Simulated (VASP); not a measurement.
The system is MnS.

```
Mn S
1.0
     0.00000    2.60450    2.60450
     2.60450    0.00000    2.60450
     2.60450    2.60450    0.00000
Mn S
1 1
Direct
  0.00000 0.00000 0.00000
  0.50000 0.50000 0.50000
```

Program: VASP 6.6.1. Alike in all runs: task single point; spin collinear, ferromagnetic start; cell as given; k mesh 9 × 9 × 9; cutoff (eV) 520.

Order these runs on this cell by their pressure, lowest first.
A. level PBE; potentials or basis VASP PAW PBE potentials, release 64 (Mn_pv, S); smearing gaussian 0.024 eV
B. level LDA+U; potentials or basis VASP PAW LDA potentials, release 64 (Mn_pv, S); U Mn d U = 1.0 eV; smearing fermi-dirac 0.05 eV
C. level r2SCAN; potentials or basis VASP PAW PBE potentials, release 64 (Mn_pv, S); smearing fermi-dirac 0.05 eV
D. level PBE exchange alone; potentials or basis VASP PAW PBE potentials, release 64 (Mn_pv, S); smearing fermi-dirac 0.05 eV

B (-8.6 GPa), A (-2.8 GPa), C (0.4 GPa), D (12.7 GPa).

Caveats: a cell with one magnetic atom can't hold antiferromagnetic order, which such compounds often take; the PAW data sets were made with another functional, which shifts forces and pressure a little (at least some runs); the cell stands under pressure (at least some runs); the cell stands under tension (at least some runs).

Time and hardware: 4 timed runs behind this (inputs of 2 atoms) needed 58 s to 3.2 min of wall time each, on one MPI rank of virtual AMD Turin. Among them: PBE single point, 58 s; LDA+U single point, 97 s; r2SCAN single point, 3.2 min. Launch command: `mpirun -np 1 vasp_std > vasp.out`. The times give a sense of scale, and aren't a controlled comparison. The hosts were shared with other jobs.
